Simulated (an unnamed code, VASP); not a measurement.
# Te in VASP and in the unnamed code

Contents of INCAR:

```
PREC     = Accurate       # precision mode
ENCUT    = 600            # plane-wave cutoff, eV
EDIFF    = 1E-6           # SCF threshold, eV
ISMEAR   = 0              # smearing method
SIGMA    = 0.1            # smearing width, eV
LREAL    = False          # projectors in reciprocal space
LASPH    = True           # aspherical terms in the spheres
NELM     = 80             # most SCF steps
ALGO     = Fast           # electronic algorithm
ISIF     = 3              # what is computed and relaxed
LWAVE    = False          # write WAVECAR
LCHARG   = False          # write CHGCAR
GGA      = PS             # functional
IBRION   = 2              # ionic algorithm
NSW      = 90             # ionic steps
EDIFFG   = -0.04          # ionic threshold
```

The input KPOINTS:

```
regular mesh
0
Gamma
  6 6 2
```

The input POSCAR:

```
Te
1.0
    4.5627952153      0.0000000000      0.0000000000
   -2.2813976077      3.9514965688      0.0000000000
    0.0000000000      0.0000000000      7.5286121053
Te
4
Direct
    0.3333333333      0.6666666667      0.4375000000
    0.6666666667      0.3333333333      0.9375000000
    0.6666666667      0.3333333333      0.5625000000
    0.3333333333      0.6666666667      0.0625000000
```

Input for the unnamed code:

```yaml
crystal:
  lattice:
    - [4.5627952153, 0.0, 0.0]
    - [-2.2813976077, 3.9514965688, 0.0]
    - [0.0, 0.0, 7.5286121053]
  atoms:
    - { symbol: Te, position: [0.3333333333, 0.6666666667, 0.4375] }
    - { symbol: Te, position: [0.6666666667, 0.3333333333, 0.9375] }
    - { symbol: Te, position: [0.6666666667, 0.3333333333, 0.5625] }
    - { symbol: Te, position: [0.3333333333, 0.6666666667, 0.0625] }
basis:
  ecutwfc: 420
kpoints:
  mp_grid: { grid: [6, 6, 2] }
hamiltonian:
  xc: pbesol
scf:
  occupations: { method: gaussian, width: 0.1 }
  lower_state_search: "off"
output:
  forces: true
  stress: true
  eigenvalues: true
relax:
  adjacent_minimum: "off"
  f_tol: 0.04
  max_steps: 70
  cell: { stress_tol: 0.4 }
```

Alike in both runs: task relaxation of cell and atoms; functional PBEsol; k mesh 6 × 6 × 2; occupations gaussian, width 0.1 eV; no spin polarisation.

```csv
,VASP,unnamed code
version,VASP 6.6.1,unnamed code
potentials or method,"VASP PAW PBE potentials, release 64 (Te), cutoff 600 eV","scalar-relativistic, plane waves, PAW"
valence electrons in the cell,24,64
```

The unnamed code gave:

```
gap on the k mesh at the Fermi level, each at its own relaxed structure (eV)  : none
relaxed volume (Å³/atom)                                                      : 51.16
relaxed length of the cell vector where the two differ most in proportion (Å) : 9.969
```

What did VASP give for the same quantities?

gap on the k mesh at the Fermi level, each at its own relaxed structure (eV): none; relaxed volume (Å³/atom): 51.45; relaxed length of the cell vector where the two differ most in proportion (Å): 10.011.

VASP's potentials were made for PBE, not for PBEsol. A gap of «none» marks a metal or a gap that the smearing closes. VASP's potentials hold 24 valence electrons a cell and the unnamed code's 64, so a difference there can come from the potentials and not from the codes.

The k mesh is coarse, so the values compare programs but aren't converged. Neither program's run includes spin-orbit coupling. Noted on VASP's run: the volume moved by over 15 %; too few bands were computed for a metal, which touches its energy and stress.
